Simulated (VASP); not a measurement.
Set up this calculation in VASP 6.6.1, as the native input.

| Item | Value |
| --- | --- |
| Task | relaxation of cell and atoms |
| Functional | PBE |
| Potentials or basis | VASP PAW PBE potentials, release 64 (Mn_pv, Ru_pv, Se) |
| Cutoff | 600 eV |
| k mesh | 3 × 3 × 2 |
| Occupations | gaussian, width 0.15 eV |
| Spin | collinear spin, ferromagnetic start |
| Starting moments | [4.0, 4.0, 1.0, 0.0, 0.0, 0.0, 0.0] μB |
| Dipole correction | no |
| Further INCAR settings | ALGO = Normal; EDIFF = 1e-06; IBRION = 2; EDIFFG = -0.08; NSW = 36; ISIF = 3 |

The structure of Mn2RuSe4 lies in POSCAR:

```
Mn2RuSe4
1.0
    4.6336375700      0.0000000000      0.0000000000
    0.0000000000      4.6336375700      0.0000000000
    0.0000000000      0.0000000000      7.2140234400
Mn Ru Se
2 1 4
Direct
    0.0000000000      0.0000000000      0.8238815100
    0.0000000000      0.0000000000      0.1761184900
    0.0000000000      0.0000000000      0.5000000000
    0.0000000000      0.5000000000      0.5000000000
    0.5000000000      0.0000000000      0.5000000000
    0.5000000000      0.5000000000      0.8576420900
    0.5000000000      0.5000000000      0.1423579100
```

The cell was generated, and may not be a known phase.

The input as run:

INCAR

```
PREC = Accurate
ENCUT = 600
EDIFF = 1E-6
ISMEAR = 0
SIGMA = 0.15
LREAL = F
LASPH = T
NELM = 150
ALGO = Normal
ISIF = 3
LWAVE = F
LCHARG = F
ISPIN = 2
MAGMOM = 4 4 1 0 0 0 0
LORBIT = 11
LMAXMIX = 4
GGA = PE
IBRION = 2
NSW = 36
EDIFFG = -0.08
```

KPOINTS

```
Automatic mesh
0
Gamma
  3 3 2
```

Potentials or basis: VASP PAW PBE potentials, release 64 (Mn_pv, Ru_pv, Se).

The run is started by

```console
$ cat potpaw_PBE.64/Mn_pv/POTCAR potpaw_PBE.64/Ru_pv/POTCAR potpaw_PBE.64/Se/POTCAR > POTCAR
$ mpirun -np 1 vasp_std > vasp.out
```

Results of the run:

| Property | Result |
| --- | --- |
| Relaxed volume | 25.38 Å³/atom |
| Relaxed cell | a = 4.585 Å, b = 4.585 Å, c = 8.452 Å, α = 90.00°, β = 90.00°, γ = 90.00° |
| Space group after relaxing (to 0.1 Å) | P4/mmm (No. 123) |
| Energy gained by relaxing | 247.6 meV/atom |
| Ionic steps | 14 |
| Pressure after relaxing | 0.1 GPa |
| Largest force after relaxing | 0.031 eV/Å |
| Net moment | 9.76 μB per cell |
| Site moments | Mn +4.38; Ru +0.10; Se +0.01, +0.04 (each value once) μB |
| Valence electrons inside the program's atomic spheres | Mn 11.21; Ru 12.88; Se 3.85, 3.71 (each value once) |

Caveat: the k points lie up to 0.46 Å⁻¹ apart in the final cell; a cell axis changed by over 15 % at a fixed basis, so the end point is rough; the run started ferromagnetic, and an antiferromagnetic order may lie lower in energy.

Wall time 83 min on 1 thread of Intel Xeon 8259CL (shared host), peak memory 0.4 GiB.
